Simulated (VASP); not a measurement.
# Be3CdS2 (R-3m) in VASP: relaxation of cell and atoms with PBE

Aim: the relaxation of cell and atoms of Be3CdS2 with PBE.

All numbers are computed with VASP 6.6.1; they aren't measurements. Logs are shortened: lines on timing, memory, paths and dates and some standing lists are left out, and cuts for length are marked.

### 1 The cell of the first run

The structure is trigonal, space group R-3m (No. 166). The conventional cell has a = 4.076 Å, b = 4.076 Å, c = 19.040 Å, α = 90.00°, β = 90.00°, γ = 120.00°. Within 2.7 Å of Be (site symmetry 2/m) lie 4 Be at 2.04 Å and 4 S at 2.59 Å. Within 3.7 Å of Cd (site symmetry -3m) lie 6 S at 2.83 Å and 6 Be at 3.38 Å. S (site symmetry 3m) has 6 Be at 2.59 Å and 3 Cd at 2.83 Å and 1 S at 3.21 Å within 3.4 Å.

The cell was generated, and may not be a known phase.

### 2 Relaxation of cell and atoms, PBE

INCAR reads:

```
SYSTEM = Be3CdS2
PREC = Accurate
ENCUT = 600
EDIFF = 1E-7
ISMEAR = 0
SIGMA = 0.1
LREAL = .False.
LASPH = .True.
NELM = 120
ALGO = Normal
ISIF = 3
LWAVE = .False.
LCHARG = .False.
GGA = PE
IBRION = 2
NSW = 100
EDIFFG = -0.01
GGA_COMPAT = .False.
NELMIN = 4
```

KPOINTS reads:

```
Automatic mesh
0
Gamma
  12 12 12
  0 0 0
```

POSCAR reads:

```
Be3CdS2
1.0
    2.0378116729      1.1765311179      6.3465804881
   -2.0378116729      1.1765311179      6.3465804881
    0.0000000000     -2.3530622358      6.3465804881
Be Cd S
3 1 2
Direct
    0.0000000000      0.5000000000      0.0000000000
    0.5000000000      0.0000000000      0.0000000000
    0.0000000000      0.0000000000      0.5000000000
    0.0000000000      0.0000000000      0.0000000000
    0.5841938002      0.5841938002      0.5841938002
    0.4158061998      0.4158061998      0.4158061998
```

Potentials or basis: VASP PAW PBE potentials, release 64 (Be, Cd, S).

The run is started by

```console
$ cat potpaw_PBE.64/Be/POTCAR potpaw_PBE.64/Cd/POTCAR potpaw_PBE.64/S/POTCAR > POTCAR
$ mpirun -np 1 vasp_std > vasp.out
```

OUTCAR:

```text
SYSTEM = Be3CdS2
   PREC = Accurate
   ENCUT = 600
   EDIFF = 1E-7
   ISMEAR = 0
   LREAL = .False.
   LASPH = .True.
   NELM = 120
   ISIF = 3
   GGA = PE
   IBRION = 2
   NSW = 100
   EDIFFG = -0.01
   NELMIN = 4

 ion  position               nearest neighbor table
   1  0.000  0.500  0.000-   3 2.04   3 2.04   2 2.04   2 2.04
   2  0.500  0.000  0.000-   3 2.04   3 2.04   1 2.04   1 2.04
   3  0.000  0.000  0.500-   1 2.04   2 2.04   1 2.04   2 2.04
   4  0.000  0.000  0.000-   5 2.83   6 2.83   5 2.83   5 2.83   6 2.83   6 2.83
   5  0.584  0.584  0.584-   4 2.83   4 2.83   4 2.83
   6  0.416  0.416  0.416-   4 2.83   4 2.83   4 2.83

  LATTYP: Found a trigonal (rhomboedric) cell.
 ALAT       =     6.7687506807
 COS(alpha) =     0.8187236903

  Lattice vectors:

 A1 = (   2.0378116729,   1.1765311179,   6.3465804881)
 A2 = (  -2.0378116729,   1.1765311179,   6.3465804881)
 A3 = (   0.0000000000,  -2.3530622358,   6.3465804881)

Analysis of symmetry for initial positions (statically):
=====================================================================
 Subroutine PRICEL returns:
 Original cell was already a primitive cell.

 Routine SETGRP: Setting up the symmetry group for a
 trigonal (rhombohedral) supercell.

 Subroutine GETGRP returns: Found 12 space group operations
 (whereof 12 operations were pure point group operations)
 out of a pool of 12 trial point group operations.

The static configuration has the point symmetry D_3d.

Analysis of symmetry for dynamics (positions and initial velocities):
=====================================================================
 Subroutine PRICEL returns:
 Original cell was already a primitive cell.

 Routine SETGRP: Setting up the symmetry group for a
 trigonal (rhombohedral) supercell.

 Subroutine GETGRP returns: Found 12 space group operations
 (whereof 12 operations were pure point group operations)
 out of a pool of 12 trial point group operations.

The dynamic configuration has the point symmetry D_3d.

 Subroutine INISYM returns: Found 12 space group operations
 (whereof 12 operations are pure point group operations),
 and found     1 'primitive' translations

----------------------------------------------------------------------------------------
[... 106 lines left out ...]
   NFREE  =      1    steps in history (QN), initial steepest desc. (CG)
   ISIF   =      3    stress and relaxation
   ISYM   =      2    0-nonsym 1-usesym 2-fastsym
   POTIM  = 0.5000    time-step for ionic-motion
   TEBEG  =    0.0;   TEEND  =   0.0 temperature during run
   PSTRESS=    0.0 pullay stress
   NELECT =      30.0000    total number of electrons
   NUPDOWN=      -1.0000    fix difference up-down
   EMIN   =  10.00;   EMAX   =-10.00  energy-range for DOS
   EFERMI =   0.00;   METHOD = LEGACY
   ISMEAR =     0;   SIGMA  =   0.10  broadening in eV -4-tet -1-fermi 0-gaus
   EFERMI_NEDOS =   21; number of points for ismear=-14 and -15
   IALGO  =     38    algorithm
   IMIX   =      4    mixing-type and parameters
     AMIX     =   0.40;   BMIX     =  1.00
     AMIX_MAG =   1.60;   BMIX_MAG =  1.00
  volume/ion in A,a.u.               =      15.22       102.68
  Fermi-wavevector in a.u.,A,eV,Ry     =   1.129698  2.134820 17.363999  1.276218
  Thomas-Fermi vector in A             =   2.266392
   LORBIT       =      0    0 simple, 1 ext, 2 COOP (PROOUT), +10 PAW based schemes
   GGA     = PE    functional components
   LHFCALC =     F    Hartree Fock is set to
   AEXX    =    0.0000 exact exchange contribution
   IVDW    =     0    specifies the selected vdW correction
   LEPSILON=     F    determine dielectric tensor
   LRPA    =     F    only Hartree local field effects (RPA)
 conjugate gradient relaxation of ions
 non-spin polarized calculation
 Gauss-broadening in eV      SIGMA  =   0.10
  energy-cutoff  :      600.00
  volume of cell :       91.30
 maximum number of plane-waves:      3066
   NGX = 27   NGY = 27   NGZ = 27

--------------------------------------- Ionic step        1  -------------------------------------------

 number of electron      30.0000002 magnetization

 Free energy of the ion-electron system (eV)
  ---------------------------------------------------
  ext. energy  EPLUGINS =         0.00000000
  ---------------------------------------------------
  free energy    TOTEN  =       -19.76961205 eV

  energy without entropy =      -19.76804891  energy(sigma->0) =      -19.76883048

------------------------ aborting loop because EDIFF is reached ----------------------------------------

  FORCE on cell =-STRESS in cart. coord.  units (eV):
  Direction    XX          YY          ZZ          XY          YZ          ZX
  --------------------------------------------------------------------------------------
  -------------------------------------------------------------------------------------
  Total        0.0678001      0.0678001      0.3417098      0.0000000      0.0000000      0.0000000
  in kB        1.1898230      1.1898230      5.9966615      0.0000000      0.0000000      0.0000000
  external PRESSURE =       2.7921025 kB  Pullay stress =       0.0000000 kB
[... 267 lines left out ...]
--------------------------------------- Ionic step        8  -------------------------------------------

 number of electron      30.0000001 magnetization

 Free energy of the ion-electron system (eV)
  ---------------------------------------------------
  ext. energy  EPLUGINS =         0.00000000
  ---------------------------------------------------
  free energy    TOTEN  =       -19.77074299 eV

  energy without entropy =      -19.76911434  energy(sigma->0) =      -19.76992867

 E-fermi :   4.5901     XC(G=0):  -9.9621

 val. band max:        4.5896705744   @ k =   0.2500  -0.0000  -0.0000
 cond. band min:       4.6202020847   @ k =   0.2500   0.2500  -0.0000
 fundamental gap:      0.0305315102
 Fermi energy:         4.5901457399

 k-point     1 :       0.0000    0.0000    0.0000
  band No.  band energies     occupation
      1      -9.6111      2.00000
      2      -8.4557      2.00000
      3      -4.3386      2.00000
      4      -4.3027      2.00000
      5      -4.3027      2.00000
      6      -4.1089      2.00000
[... 505 lines left out ...]
      6      -4.0453      2.00000
[... 11 lines left out ...]
     18       7.8996      0.00000
     19       8.3583      0.00000

 [... further k-points ...]

------------------------ aborting loop because EDIFF is reached ----------------------------------------

  FORCE on cell =-STRESS in cart. coord.  units (eV):
  Direction    XX          YY          ZZ          XY          YZ          ZX
  --------------------------------------------------------------------------------------
  -------------------------------------------------------------------------------------
  Total       -0.0048004     -0.0048004     -0.0053236      0.0000000     -0.0000000      0.0000000
  in kB       -0.0837715     -0.0837715     -0.0929018      0.0000000     -0.0000000      0.0000000
  external PRESSURE =      -0.0868150 kB  Pullay stress =       0.0000000 kB
[... 21 lines left out ...]
  FREE ENERGIE OF THE ION-ELECTRON SYSTEM (eV)
  ---------------------------------------------------
  free  energy   TOTEN  =       -19.7707429930 eV

  energy  without entropy=      -19.7691143435  energy(sigma->0) =      -19.76992867

 reached required accuracy - stopping structural energy minimisation
```

OSZICAR:

```text
N       E                     dE             d eps       ncg     rms          rms(c)
DAV:   1     0.172924357126E+03    0.17292E+03   -0.15223E+04  7214   0.159E+03
[... 70 lines left out ...]
DAV:   1    -0.197707319188E+02   -0.86175E-05   -0.94616E-03  7242   0.597E-01    0.587E-02
DAV:   2    -0.197707504769E+02   -0.18558E-04   -0.57335E-04  8368   0.180E-01    0.252E-02
DAV:   3    -0.197707460298E+02    0.44471E-05   -0.16766E-05  9427   0.391E-02    0.188E-02
DAV:   4    -0.197707436097E+02    0.24201E-05   -0.54022E-06  9015   0.160E-02    0.735E-03
DAV:   5    -0.197707430966E+02    0.51312E-06   -0.92569E-07  7935   0.683E-03    0.303E-03
DAV:   6    -0.197707429381E+02    0.15851E-06   -0.37990E-08  4551   0.175E-03    0.213E-03
DAV:   7    -0.197707429930E+02   -0.54928E-07   -0.15641E-08  4281   0.135E-03
   8 F= -.19770743E+02 E0= -.19769929E+02  d E =-.990902E-04
```

CONTCAR:

```text
Be3CdS2
   1.00000000000000
     2.0369812347881848    1.1760516642326060    6.3873885126604106
    -2.0369812347881848    1.1760516642326060    6.3873885126604106
     0.0000000000000000   -2.3521033284652120    6.3873885126604106
  Be              Cd              S
     3     1     2
Direct
     0.0000000000000000    0.5000000000000000    0.0000000000000000
     0.5000000000000000    0.0000000000000000    0.0000000000000000
     0.0000000000000000    0.0000000000000000    0.5000000000000000
     0.0000000000000000    0.0000000000000000    0.0000000000000000
     0.5837679924149142    0.5837679924149142    0.5837679924149142
     0.4162320075850858    0.4162320075850858    0.4162320075850858

  0.00000000E+00  0.00000000E+00  0.00000000E+00
  0.00000000E+00  0.00000000E+00  0.00000000E+00
  0.00000000E+00  0.00000000E+00  0.00000000E+00
  0.00000000E+00  0.00000000E+00  0.00000000E+00
  0.00000000E+00  0.00000000E+00  0.00000000E+00
  0.00000000E+00  0.00000000E+00  0.00000000E+00
```

It took 83 min on 1 thread of Oxide Virtual Turin-like, shared host; peak memory 0.72 GiB.

Results:

- Free energy: -19.7707 eV
- Relaxed volume: 15.30 Å³/atom
- Relaxed cell: a = 6.807 Å, b = 6.807 Å, c = 6.807 Å, α = 34.83°, β = 34.83°, γ = 34.83°
- Space group after relaxing (to 0.1 Å): R-3m (No. 166)
- Energy gained by relaxing: 0.2 meV/atom
- Ionic steps: 8
- Pressure after relaxing: 0.0 GPa
- Band gap on the k mesh: zero (bands 15 and 16 overlap by 0.35 eV)

The path:
| step | energy change (eV) | largest force (eV/Å) | pressure (GPa) | volume (Å³) |
| --- | --- | --- | --- | --- |
| 1 | 0.0000 | 0.0098 | 0.28 | 91.30 |
| 2 | -0.0007 | 0.0203 | 0.04 | 91.65 |
| 3 | -0.0008 | 0.0258 | -0.08 | 91.83 |
| 4 | -0.0010 | 0.0245 | -0.02 | 91.79 |
| 5 | -0.0010 | 0.0235 | 0.03 | 91.74 |
| 6 | -0.0010 | 0.0233 | 0.04 | 91.73 |
| 7 | -0.0011 | 0.0107 | 0.01 | 91.77 |
| 8 | -0.0011 | 0.0004 | -0.01 | 91.81 |

Final structure:
```
CELL_PARAMETERS angstrom
2.03698 1.17605 6.38739
-2.03698 1.17605 6.38739
0.00000 -2.35210 6.38739
ATOMIC_POSITIONS crystal
Be 0.00000 0.50000 0.00000
Be 0.50000 0.00000 0.00000
Be 0.00000 0.00000 0.50000
Cd 0.00000 0.00000 0.00000
S 0.58377 0.58377 0.58377
S 0.41623 0.41623 0.41623
```

Caveat: semilocal functionals underestimate gaps, and a narrow one can read as zero.

The gap in the log of VASP goes by the Fermi energy; the results here count the filled bands.